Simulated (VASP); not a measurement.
# Ra2BrN (R-3m) in VASP: relaxation of shape and atoms at fixed volume with PBE

Aim: the relaxation of shape and atoms at fixed volume of Ra2BrN with PBE.

All numbers are computed with VASP 6.6.1; they aren't measurements. Logs are shortened: lines on timing, memory, paths and dates and some standing lists are left out, and cuts for length are marked.

## (1) The cell of the first run

It takes space group R-3m (No. 166, trigonal). The conventional cell has a = 4.282 Å, b = 4.282 Å, c = 24.722 Å, α = 90.00°, β = 90.00°, γ = 120.00°. Ra (site symmetry 3m) has 3 N at 2.91 Å and 3 Br at 3.58 Å and 3 Ra at 3.93 Å within 4.0 Å. Within 4.9 Å of Br (site symmetry -3m) lie 6 Ra at 3.58 Å and 6 Br at 4.28 Å and 6 N at 4.81 Å. N (site symmetry -3m) has 6 Ra at 2.91 Å within 3.8 Å.

## (2) Relaxation of shape and atoms at fixed volume, PBE

Contents of INCAR:

```
SYSTEM = Ra2BrN
ALGO = Normal
EDIFF = 1E-6
EDIFFG = -0.01
ENCUT = 600
GGA = PE
IBRION = 2
ISIF = 4
ISMEAR = 0
LASPH = .True.
LCHARG = .False.
LREAL = .False.
LWAVE = .False.
NELM = 100
NSW = 60
PREC = Accurate
SIGMA = 0.05
```

Contents of KPOINTS:

```
k-points
0
Gamma
  10 10 10
  0 0 0
```

Contents of POSCAR:

```
Ra2BrN
1.0
    2.1408923298      1.2360447629      8.2406127348
   -2.1408923298      1.2360447629      8.2406127348
    0.0000000000     -2.4720895258      8.2406127348
Ra Br N
2 1 1
Direct
    0.2285039849      0.2285039849      0.2285039849
    0.7714960151      0.7714960151      0.7714960151
    0.0000000000      0.0000000000      0.0000000000
    0.5000000000      0.5000000000      0.5000000000
```

Potentials or basis: VASP PAW PBE potentials, release 64 (Ra_sv, Br, N).

The run is started by

```sh
$ cat potpaw_PBE.64/Ra_sv/POTCAR potpaw_PBE.64/Br/POTCAR potpaw_PBE.64/N/POTCAR > POTCAR
$ mpirun -np 1 vasp_std > vasp.out
```

OUTCAR:

```text
SYSTEM = Ra2BrN
   EDIFF = 1E-6
   EDIFFG = -0.01
   ENCUT = 600
   GGA = PE
   IBRION = 2
   ISIF = 4
   ISMEAR = 0
   LASPH = .True.
   LREAL = .False.
   NELM = 100
   NSW = 60
   PREC = Accurate

 ion  position               nearest neighbor table
   1  0.229  0.229  0.229-
   2  0.771  0.771  0.771-
   3  0.000  0.000  0.000-
   4  0.500  0.500  0.500-

  LATTYP: Found a trigonal (rhomboedric) cell.
 ALAT       =     8.6034251824
 COS(alpha) =     0.8761554568

  Lattice vectors:

 A1 = (   2.1408923298,   1.2360447629,   8.2406127348)
 A2 = (  -2.1408923298,   1.2360447629,   8.2406127348)
 A3 = (   0.0000000000,  -2.4720895258,   8.2406127348)

Analysis of symmetry for initial positions (statically):
=====================================================================
 Subroutine PRICEL returns:
 Original cell was already a primitive cell.

 Routine SETGRP: Setting up the symmetry group for a
 trigonal (rhombohedral) supercell.

 Subroutine GETGRP returns: Found 12 space group operations
 (whereof 12 operations were pure point group operations)
 out of a pool of 12 trial point group operations.

The static configuration has the point symmetry D_3d.

Analysis of symmetry for dynamics (positions and initial velocities):
=====================================================================
 Subroutine PRICEL returns:
 Original cell was already a primitive cell.

 Routine SETGRP: Setting up the symmetry group for a
 trigonal (rhombohedral) supercell.

 Subroutine GETGRP returns: Found 12 space group operations
 (whereof 12 operations were pure point group operations)
 out of a pool of 12 trial point group operations.

The dynamic configuration has the point symmetry D_3d.

 Subroutine INISYM returns: Found 12 space group operations
 (whereof 12 operations are pure point group operations),
 and found     1 'primitive' translations

----------------------------------------------------------------------------------------

                                     Primitive cell

  volume of cell :     130.8398

  direct lattice vectors                    reciprocal lattice vectors
     2.140892330  1.236044763  8.240612735     0.233547476  0.134838698  0.040450067
    -2.140892330  1.236044763  8.240612735    -0.233547476  0.134838698  0.040450067
     0.000000000 -2.472089526  8.240612735     0.000000000 -0.269677396  0.040450067

[... 77 lines left out ...]
 SYSTEM =  Ra2BrN
   PREC   = accura    normal or accurate (medium, high low for compatibility)
   ISTART =      0    job   : 0-new  1-cont  2-samecut
   ICHARG =      2    charge: 1-file 2-atom 10-const
   ISPIN  =      1    spin polarized calculation?
   LNONCOLLINEAR =      F non collinear calculations
   LSORBIT =      F    spin-orbit coupling
   LASPH  =      T    aspherical Exc in radial PAW
   ENCUT  =  600.0 eV  44.10 Ry    6.64 a.u.  17.18 17.18 17.18*2*pi/ulx,y,z
   NELM   =    100;   NELMIN=  2; NELMDL= -5     # of ELM steps
   EDIFF  = 0.1E-05   stopping-criterion for ELM
   LREAL  =      F    real-space projection
   EDIFFG = -.1E-01   stopping-criterion for IOM
   NSW    =     60    number of steps for IOM
   IBRION =      2    ionic relax: 0-MD 1-quasi-New 2-CG
   NFREE  =      1    steps in history (QN), initial steepest desc. (CG)
   ISIF   =      4    stress and relaxation
   ISYM   =      2    0-nonsym 1-usesym 2-fastsym
   POTIM  = 0.5000    time-step for ionic-motion
   TEBEG  =    0.0;   TEEND  =   0.0 temperature during run
   PSTRESS=    0.0 pullay stress
   NELECT =      32.0000    total number of electrons
   NUPDOWN=      -1.0000    fix difference up-down
   EMIN   =  10.00;   EMAX   =-10.00  energy-range for DOS
[... 5 lines left out ...]
     AMIX     =   0.40;   BMIX     =  1.00
     AMIX_MAG =   1.60;   BMIX_MAG =  1.00
  volume/ion in A,a.u.               =      32.71       220.74
  Fermi-wavevector in a.u.,A,eV,Ry     =   1.023792  1.934686 14.260936  1.048149
  Thomas-Fermi vector in A             =   2.157544
   LORBIT       =      0    0 simple, 1 ext, 2 COOP (PROOUT), +10 PAW based schemes
   GGA     = PE    functional components
   LHFCALC =     F    Hartree Fock is set to
   AEXX    =    0.0000 exact exchange contribution
   IVDW    =     0    specifies the selected vdW correction
   LEPSILON=     F    determine dielectric tensor
   LRPA    =     F    only Hartree local field effects (RPA)
 conjugate gradient relaxation of ions
 non-spin polarized calculation
 Gauss-broadening in eV      SIGMA  =   0.05
  energy-cutoff  :      600.00
  volume of cell :      130.84
 maximum number of plane-waves:      4424
 NGX is ok and might be reduce to    70
   NGX = 35   NGY = 35   NGZ = 35

 number of electron      31.9999998 magnetization

 Free energy of the ion-electron system (eV)
  ---------------------------------------------------
  ext. energy  EPLUGINS =         0.00000000
  ---------------------------------------------------
  free energy    TOTEN  =       -16.79114479 eV

  energy without entropy =      -16.79114479  energy(sigma->0) =      -16.79114479

 E-fermi :   3.9621     XC(G=0):  -8.7994

 val. band max:        3.6510351381   @ k =   0.5000   0.5000   0.0000
 cond. band min:       4.2925478586   @ k =   0.0000   0.0000   0.0000
 fundamental gap:      0.6415127205
 Fermi energy:         3.9620728228

 k-point     1 :       0.0000    0.0000    0.0000
  band No.  band energies     occupation
      1     -25.6612      2.00000
      2     -25.5632      2.00000
      3     -12.0864      2.00000
      4      -8.8445      2.00000
      5      -7.1565      2.00000
      6      -7.1309      2.00000
[... 541 lines left out ...]
     19       7.0884      0.00000
     20       7.6969      0.00000

 [... further k-points ...]
[... 5 lines left out ...]
  --------------------------------------------------------------------------------------
  -------------------------------------------------------------------------------------
  Total       -0.0251719     -0.0251719      0.0237735      0.0000000      0.0000000      0.0000000
  in kB       -0.3082389     -0.3082389      0.2911141      0.0000000      0.0000000      0.0000000
  external PRESSURE =      -0.1084546 kB  Pullay stress =       0.0000000 kB

 VOLUME and BASIS-vectors are now :
 -----------------------------------------------------------------------------
  energy-cutoff  :      600.00
  volume of cell :      130.84
      direct lattice vectors                 reciprocal lattice vectors
     2.140892330  1.236044763  8.240612735     0.233547476  0.134838698  0.040450067
    -2.140892330  1.236044763  8.240612735    -0.233547476  0.134838698  0.040450067
     0.000000000 -2.472089526  8.240612735     0.000000000 -0.269677396  0.040450067

 POSITION                                       TOTAL-FORCE (eV/Angst)
 -----------------------------------------------------------------------------------
      0.00000      0.00000      5.64904         0.000000      0.000000      0.007127
      0.00000      0.00000     19.07280         0.000000     -0.000000     -0.007127
      0.00000      0.00000      0.00000         0.000000     -0.000000      0.000000
      0.00000      0.00000     12.36092         0.000000     -0.000000     -0.000000
 -----------------------------------------------------------------------------------
    total drift:                                0.000000      0.000000     -0.000000

  FREE ENERGIE OF THE ION-ELECTRON SYSTEM (eV)
  ---------------------------------------------------
  free  energy   TOTEN  =       -16.7911447938 eV

  energy  without entropy=      -16.7911447938  energy(sigma->0) =      -16.79114479

 reached required accuracy - stopping structural energy minimisation
```

CONTCAR:

```text
Ra2BrN
   1.00000000000000
     2.1408923298000002    1.2360447629000000    8.2406127347999991
    -2.1408923298000002    1.2360447629000000    8.2406127347999991
     0.0000000000000000   -2.4720895258000000    8.2406127347999991
  Ra              Br              N
     2     1     1
Direct
     0.2285039849000015    0.2285039849000015    0.2285039849000015
     0.7714960150999985    0.7714960150999985    0.7714960150999985
     0.0000000000000000    0.0000000000000000    0.0000000000000000
     0.5000000000000000    0.5000000000000000    0.5000000000000000

  0.00000000E+00  0.00000000E+00  0.00000000E+00
  0.00000000E+00  0.00000000E+00  0.00000000E+00
  0.00000000E+00  0.00000000E+00  0.00000000E+00
  0.00000000E+00  0.00000000E+00  0.00000000E+00
```

Wall time 32 min (1 thread of Intel Xeon Platinum 8259CL at 2.50GHz (Skylake/Cascade Lake), shared host); peak memory 1 GiB.

What came out:

```yaml
Free_energy: -16.7911 eV
Pressure_after_relaxing: 0.0 GPa
Largest_force_after_relaxing: 0.007 eV/Å
Band_gap_on_the_k_mesh: 0.64 eV (least direct gap 1.09 eV)
```

Forces in eV/Å, atoms in the order of the input:
```
Ra   0.000  0.000  0.007
Ra   0.000  0.000 -0.007
Br   0.000  0.000  0.000
N    0.000  0.000  0.000
```

Final structure:
```
Ra Br N
1.0
     2.14089    1.23604    8.24061
    -2.14089    1.23604    8.24061
     0.00000   -2.47209    8.24061
Ra Br N
2 1 1
Direct
  0.22850 0.22850 0.22850
  0.77150 0.77150 0.77150
  0.00000 0.00000 0.00000
  0.50000 0.50000 0.50000
```

Caveat: the relaxation stopped at its first step, so nothing moved; spin-orbit coupling is left out, which moves the levels of the heavy elements. A k mesh can miss the band edges.
